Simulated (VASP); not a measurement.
# Ni (Fm-3m) in VASP: further runs

Ni is run at these levels: LDA; tasks: single point.

Everything below comes from runs of VASP 6.6.1. Logs are shortened: lines on timing, memory, paths and dates and some standing lists are left out, and cuts for length are marked.

**1. The cell of the first run**

It takes space group Fm-3m (No. 225, cubic). Conventional cell: a = 3.425 Å, b = 3.425 Å, c = 3.425 Å, α = 90.00°, β = 90.00°, γ = 90.00°. Within 3.2 Å of Ni (site symmetry m-3m) lie 12 Ni at 2.42 Å.

**2. Single point, LDA, collinear spin, ferromagnetic start**

The input, INCAR:

```
SYSTEM = Ni
PREC = Accurate
ENCUT = 520
EDIFF = 1E-7
ISMEAR = -1
SIGMA = 0.1
LREAL = .FALSE.
LASPH = .TRUE.
NELM = 150
ALGO = Normal
ISIF = 2
LWAVE = .FALSE.
LCHARG = .FALSE.
ISPIN = 2
MAGMOM = 1
LORBIT = 11
LMAXMIX = 4
GGA = CA
NBANDS = 15
```

The input, KPOINTS:

```
regular mesh
0
G
  21 21 21
  0 0 0
```

The input, POSCAR:

```
Ni
1.0
    0.0000000000      1.7124962486      1.7124962486
    1.7124962486      0.0000000000      1.7124962486
    1.7124962486      1.7124962486      0.0000000000
Ni
1
Direct
    0.0000000000      0.0000000000      0.0000000000
```

Potentials or basis: VASP PAW LDA potentials, release 64 (Ni).

The run is started by

```console
cat potpaw_LDA.64/Ni/POTCAR > POTCAR
mpirun -np 1 vasp_std > vasp.out
```

OUTCAR:

```text
SYSTEM = Ni
   PREC = Accurate
   ENCUT = 520
   EDIFF = 1E-7
   ISMEAR = -1
   LREAL = .FALSE.
   LASPH = .TRUE.
   NELM = 150
   ISIF = 2
   ISPIN = 2
   LORBIT = 11
   GGA = CA

 ion  position               nearest neighbor table
   1  0.000  0.000  0.000-

  LATTYP: Found a face centered cubic cell.
 ALAT       =     3.4249924972

  Lattice vectors:

 A1 = (   0.0000000000,   1.7124962486,   1.7124962486)
 A2 = (   1.7124962486,   0.0000000000,   1.7124962486)
 A3 = (   1.7124962486,   1.7124962486,   0.0000000000)

Analysis of symmetry for initial positions (statically):
=====================================================================
 Subroutine PRICEL returns:
 Original cell was already a primitive cell.

 Routine SETGRP: Setting up the symmetry group for a
 face centered cubic supercell.

 Subroutine GETGRP returns: Found 48 space group operations
 (whereof 48 operations were pure point group operations)
 out of a pool of 48 trial point group operations.

The static configuration has the point symmetry O_h .

Analysis of symmetry for dynamics (positions and initial velocities):
=====================================================================
 Subroutine PRICEL returns:
 Original cell was already a primitive cell.

 Routine SETGRP: Setting up the symmetry group for a
 face centered cubic supercell.

 Subroutine GETGRP returns: Found 48 space group operations
 (whereof 48 operations were pure point group operations)
 out of a pool of 48 trial point group operations.

The dynamic configuration has the point symmetry O_h .

Analysis of structural, dynamic, and magnetic symmetry:
=====================================================================
 Subroutine PRICEL returns:
 Original cell was already a primitive cell.

 Routine SETGRP: Setting up the symmetry group for a
 face centered cubic supercell.

 Subroutine GETGRP returns: Found 48 space group operations
 (whereof 48 operations were pure point group operations)
 out of a pool of 48 trial point group operations.

The overall configuration has the point symmetry O_h .

 Subroutine INISYM returns: Found 48 space group operations
 (whereof 48 operations are pure point group operations),
 and found     1 'primitive' translations

----------------------------------------------------------------------------------------

                                     Primitive cell

  volume of cell :      10.0443

  direct lattice vectors                    reciprocal lattice vectors
     0.000000000  1.712496249  1.712496249    -0.291971443  0.291971443  0.291971443
     1.712496249  0.000000000  1.712496249     0.291971443 -0.291971443  0.291971443
     1.712496249  1.712496249  0.000000000     0.291971443  0.291971443 -0.291971443

  length of vectors
     2.421835420  2.421835420  2.421835420     0.505709373  0.505709373  0.505709373

  position of ions in fractional coordinates (direct lattice)
     0.000000000  0.000000000  0.000000000

  ion indices of the primitive-cell ions
   primitive index   ion index
                 1           1

----------------------------------------------------------------------------------------

 KPOINTS: regular mesh

Automatic generation of k-mesh.
 Grid dimensions read from file:
 generate k-points for:   21   21   21

 Generating k-lattice:

  Cartesian coordinates                     Fractional coordinates (reciprocal lattice)
    -0.013903402  0.013903402  0.013903402     0.047619048  0.000000000  0.000000000
     0.013903402 -0.013903402  0.013903402     0.000000000  0.047619048  0.000000000
     0.013903402  0.013903402 -0.013903402     0.000000000  0.000000000  0.047619048

  Length of vectors
     0.024081399  0.024081399  0.024081399

  Shift w.r.t. Gamma in fractional coordinates (k-lattice)
     0.000000000  0.000000000  0.000000000

 Subroutine IBZKPT returns following result:
 ===========================================

 Found    286 irreducible k-points:

 Following reciprocal coordinates:
            Coordinates               Weight
  0.000000  0.000000  0.000000      1.000000
  0.047619  0.000000  0.000000      8.000000
  0.095238  0.000000  0.000000      8.000000
  0.142857  0.000000  0.000000      8.000000
  0.190476  0.000000  0.000000      8.000000
  0.238095  0.000000  0.000000      8.000000
[... 16 lines left out ...]
 -0.428571  0.047619  0.000000     24.000000
 -0.380952  0.047619  0.000000     24.000000
 [... further k-points ...]
   k-points           NKPTS =    286   k-points in BZ     NKDIM =    286   number of bands    NBANDS=     15
   number of dos      NEDOS =    301   number of ions     NIONS =      1
   total plane-waves  NPLWV =   5832
   dimension x,y,z NGX =    18 NGY =   18 NGZ =   18
   dimension x,y,z NGXF=    36 NGYF=   36 NGZF=   36
   ions per type =               1
   NGX,Y,Z   is equivalent  to a cutoff of  12.36, 12.36, 12.36 a.u.
   NGXF,Y,Z  is equivalent  to a cutoff of  24.71, 24.71, 24.71 a.u.
 SYSTEM =  Ni
   PREC   = accura    normal or accurate (medium, high low for compatibility)
   ISTART =      0    job   : 0-new  1-cont  2-samecut
   ICHARG =      2    charge: 1-file 2-atom 10-const
   ISPIN  =      2    spin polarized calculation?
   LNONCOLLINEAR =      F non collinear calculations
   LSORBIT =      F    spin-orbit coupling
   LASPH  =      T    aspherical Exc in radial PAW
   ENCUT  =  520.0 eV  38.22 Ry    6.18 a.u.   4.50  4.50  4.50*2*pi/ulx,y,z
   NELM   =    150;   NELMIN=  2; NELMDL= -5     # of ELM steps
   EDIFF  = 0.1E-06   stopping-criterion for ELM
   LREAL  =      F    real-space projection
   EDIFFG = 0.1E-05   stopping-criterion for IOM
   NSW    =      0    number of steps for IOM
   IBRION =     -1    ionic relax: 0-MD 1-quasi-New 2-CG
   NFREE  =      0    steps in history (QN), initial steepest desc. (CG)
   ISIF   =      2    stress and relaxation
   ISYM   =      2    0-nonsym 1-usesym 2-fastsym
   POTIM  = 0.5000    time-step for ionic-motion
   TEBEG  =    0.0;   TEEND  =   0.0 temperature during run
   PSTRESS=    0.0 pullay stress
   NELECT =      10.0000    total number of electrons
   NUPDOWN=      -1.0000    fix difference up-down
   EMIN   =  10.00;   EMAX   =-10.00  energy-range for DOS
   EFERMI =   0.00;   METHOD = LEGACY
   ISMEAR =    -1;   SIGMA  =   0.10  broadening in eV -4-tet -1-fermi 0-gaus
   EFERMI_NEDOS =   21; number of points for ismear=-14 and -15
   IALGO  =     38    algorithm
   IMIX   =      4    mixing-type and parameters
     AMIX     =   0.40;   BMIX     =  1.00
     AMIX_MAG =   1.60;   BMIX_MAG =  1.00
  volume/ion in A,a.u.               =      10.04        67.78
  Fermi-wavevector in a.u.,A,eV,Ry     =   1.634689  3.089115 36.357609  2.672209
  Thomas-Fermi vector in A             =   2.726287
   LORBIT       =     11    0 simple, 1 ext, 2 COOP (PROOUT), +10 PAW based schemes
   GGA     = CA    functional components
   LHFCALC =     F    Hartree Fock is set to
   AEXX    =    0.0000 exact exchange contribution
   IVDW    =     0    specifies the selected vdW correction
   LEPSILON=     F    determine dielectric tensor
   LRPA    =     F    only Hartree local field effects (RPA)
 spin polarized calculation
  energy-cutoff  :      520.00
  volume of cell :       10.04
 maximum number of plane-waves:       290
 NGX is ok and might be reduce to    18

 number of electron      10.0000000 magnetization       1.0000000

 number of electron       9.9999990 magnetization       0.5462328

 Free energy of the ion-electron system (eV)
  ---------------------------------------------------
  ext. energy  EPLUGINS =         0.00000000
  ---------------------------------------------------
  free energy    TOTEN  =        -6.60733952 eV

  energy without entropy =       -6.55334266  energy(sigma->0) =       -6.58034109

 E-fermi :  10.1973     XC(G=0): -14.0923

 val. band max:       10.1921538894   @ k =   0.4286   0.3333   0.0476
 cond. band min:      10.1994718625   @ k =  -0.3810   0.1429   0.0476
 fundamental gap:      0.0073179731
 Fermi energy:        10.1972566893

 spin component 1

 k-point     1 :       0.0000    0.0000    0.0000
  band No.  band energies     occupation
      1       0.6640      1.00000
      2       7.6856      1.00000
      3       7.6856      1.00000
      4       7.6856      1.00000
      5       8.9704      1.00000
      6       8.9704      1.00000
      7      34.6624      0.00000
      8      39.0578      0.00000
      9      39.0578      0.00000
     10      39.0578      0.00000
     11      42.3268      0.00000
     12      42.3268      0.00000
     13      42.3268      0.00000
     14      45.2831      0.00000
     15      52.2275      0.00000

 k-point     2 :       0.0476    0.0000    0.0000
  band No.  band energies     occupation
      1       0.7584      1.00000
      2       7.6586      1.00000
      3       7.7085      1.00000
      4       7.7085      1.00000
      5       8.9602      1.00000
      6       8.9602      1.00000
      7      34.4439      0.00000
      8      37.7492      0.00000
      9      38.8566      0.00000
     10      38.8566      0.00000
     11      42.6275      0.00000
     12      42.6275      0.00000
     13      43.1213      0.00000
     14      46.0397      0.00000
     15      51.2125      0.00000
[... 365 lines left out ...]
      3       7.7213      1.00000
      4       8.8871      1.00000
      5       9.6602      0.99537
      6      10.2674      0.33159
      7      17.3331      0.00000
      8      32.7151      0.00000
      9      35.1531      0.00000
     10      36.2429      0.00000
     11      39.5413      0.00000
     12      40.6054      0.00000
     13      46.3941      0.00000
     14      55.5174      0.00000
     15      56.4956      0.00000

 k-point    24 :      -0.3810    0.0476    0.0000
  band No.  band energies     occupation
      1       4.8387      1.00000
      2       7.7070      1.00000
      3       7.7666      1.00000
      4       8.3238      1.00000
      5       9.5092      0.99897
      6       9.9217      0.94023
      7      18.8684      0.00000
      8      32.8055      0.00000
      9      35.2384      0.00000
     10      37.0125      0.00000
     11      39.4256      0.00000
     12      41.0574      0.00000
     13      46.1280      0.00000
     14      54.3311      0.00000
     15      54.7413      0.00000

 [... further k-points ...]

 spin component 2

 k-point     1 :       0.0000    0.0000    0.0000
  band No.  band energies     occupation
      1       0.7076      1.00000
      2       8.2407      1.00000
      3       8.2407      1.00000
      4       8.2407      1.00000
      5       9.4896      0.99916
      6       9.4896      0.99916
      7      34.6535      0.00000
      8      39.1035      0.00000
      9      39.1035      0.00000
     10      39.1035      0.00000
     11      42.4839      0.00000
     12      42.4839      0.00000
     13      42.4839      0.00000
     14      45.2665      0.00000
     15      52.4026      0.00000

 k-point     2 :       0.0476    0.0000    0.0000
  band No.  band energies     occupation
      1       0.8022      1.00000
      2       8.2116      1.00000
      3       8.2642      1.00000
      4       8.2642      1.00000
      5       9.4789      0.99924
      6       9.4789      0.99924
      7      34.4512      0.00000
      8      37.8085      0.00000
      9      38.9159      0.00000
     10      38.9159      0.00000
     11      42.7692      0.00000
     12      42.7692      0.00000
     13      43.2283      0.00000
     14      46.0456      0.00000
     15      51.3792      0.00000
[... 365 lines left out ...]
      3       8.2254      1.00000
      4       9.1315      0.99998
      5      10.2505      0.36993
      6      10.7122      0.00577
      7      17.6458      0.00000
      8      32.7332      0.00000
      9      35.2489      0.00000
     10      36.3567      0.00000
     11      39.6639      0.00000
     12      40.7130      0.00000
     13      46.5668      0.00000
     14      56.5485      0.00000
     15      56.6111      0.00000

 k-point    24 :      -0.3810    0.0476    0.0000
  band No.  band energies     occupation
      1       5.1053      1.00000
      2       8.2074      1.00000
      3       8.2742      1.00000
      4       8.5762      1.00000
      5      10.0920      0.74119
      6      10.4568      0.06941
      7      19.1337      0.00000
      8      32.8384      0.00000
      9      35.3243      0.00000
     10      37.1307      0.00000
     11      39.5455      0.00000
     12      41.1603      0.00000
     13      46.2739      0.00000
     14      54.4466      0.00000
     15      55.4556      0.00000

 [... further k-points ...]
[... 5 lines left out ...]
  --------------------------------------------------------------------------------------
  -------------------------------------------------------------------------------------
  Total       -0.0089059     -0.0089059     -0.0089059     -0.0000000     -0.0000000      0.0000000
  in kB       -1.4205937     -1.4205937     -1.4205937     -0.0000000     -0.0000000      0.0000000
  external PRESSURE =      -1.4205937 kB  Pullay stress =       0.0000000 kB

 VOLUME and BASIS-vectors are now :
 -----------------------------------------------------------------------------
  energy-cutoff  :      520.00
  volume of cell :       10.04
      direct lattice vectors                 reciprocal lattice vectors
     0.000000000  1.712496249  1.712496249    -0.291971443  0.291971443  0.291971443
     1.712496249  0.000000000  1.712496249     0.291971443 -0.291971443  0.291971443
     1.712496249  1.712496249  0.000000000     0.291971443  0.291971443 -0.291971443

 POSITION                                       TOTAL-FORCE (eV/Angst)
 -----------------------------------------------------------------------------------
      0.00000      0.00000      0.00000         0.000000      0.000000      0.000000
 -----------------------------------------------------------------------------------
    total drift:                                0.000000     -0.000000     -0.000000

  FREE ENERGIE OF THE ION-ELECTRON SYSTEM (eV)
  ---------------------------------------------------
  free  energy   TOTEN  =        -6.6073395166 eV

  energy  without entropy=       -6.5533426599  energy(sigma->0) =       -6.58034109

 total charge

# of ion       s       p       d       tot
------------------------------------------
    1        0.534   0.571   8.368   9.473

 magnetization (x)

# of ion       s       p       d       tot
------------------------------------------
    1       -0.005  -0.017   0.568   0.546
```

Wall time 42 s (1 thread of Intel Xeon 6975P-C (Granite Rapids), shared host); peak memory 0.17 GiB.

Results:

- Free energy: -6.6073 eV
- Pressure: -0.1 GPa
- Net moment: 0.55 μB per cell
- Site moments: Ni +0.55 μB
- Valence electrons inside the program's atomic spheres: Ni 9.47

**3. Single point, LDA, collinear spin, ferromagnetic start**

The input, INCAR:

```
ALGO = Normal
EDIFF = 1E-6
ENCUT = 520
ISIF = 2
ISMEAR = -1
ISPIN = 2
LASPH = True
LCHARG = False
LMAXMIX = 4
LORBIT = 11
LREAL = False
LWAVE = False
MAGMOM = 1 1
NBANDS = 21
NELM = 150
PREC = Accurate
SIGMA = 0.1
```

The input, KPOINTS:

```
k-points
0
Gamma
  15 11 15
```

The input, POSCAR:

```
Ni
1.0
   -1.7124962486      1.7124962486      0.0000000000
    0.0000000000      0.0000000000      3.4249924972
    1.7124962486      1.7124962486      0.0000000000
Ni
2
Direct
    0.0000000000      0.0000000000      0.0000000000
    0.5000000000      0.5000000000      0.5000000000
```

Potentials or basis: VASP PAW LDA potentials, release 64 (Ni).

The run is started by

```console
cat potpaw_LDA.64/Ni/POTCAR > POTCAR
mpirun -np 1 vasp_std > vasp.out
```

It took 71 s on 1 thread of Intel Xeon 6975P-C (Granite Rapids), shared host; peak memory 0.23 GiB.

Results (log left out):

```
Free energy                                           : -13.2138 eV
Pressure                                              : -0.1 GPa
Net moment                                            : 1.10 μB per cell
Site moments                                          : Ni +0.55 μB
Valence electrons inside the program's atomic spheres : Ni 9.47
```

Levels at points of the mesh, in eV from the Fermi level:
Spin up:
| k point | band 8 | band 9 | band 10 | band 11 | band 12 | band 13 | band 14 | band 15 |
| --- | --- | --- | --- | --- | --- | --- | --- | --- |
| (0.00, 0.00, 0.00) | -1.23 | -0.42 | -0.26 | -0.26 | 2.52 | 10.05 | 15.55 | 15.55 |
Spin down:
```
           k point  band 7  band 8  band 9  band 10  band 11  band 12  band 13  band 14
(0.00, 0.00, 0.00)   -0.71   -0.70    0.13     0.38     0.38     2.58    10.31    15.62
```
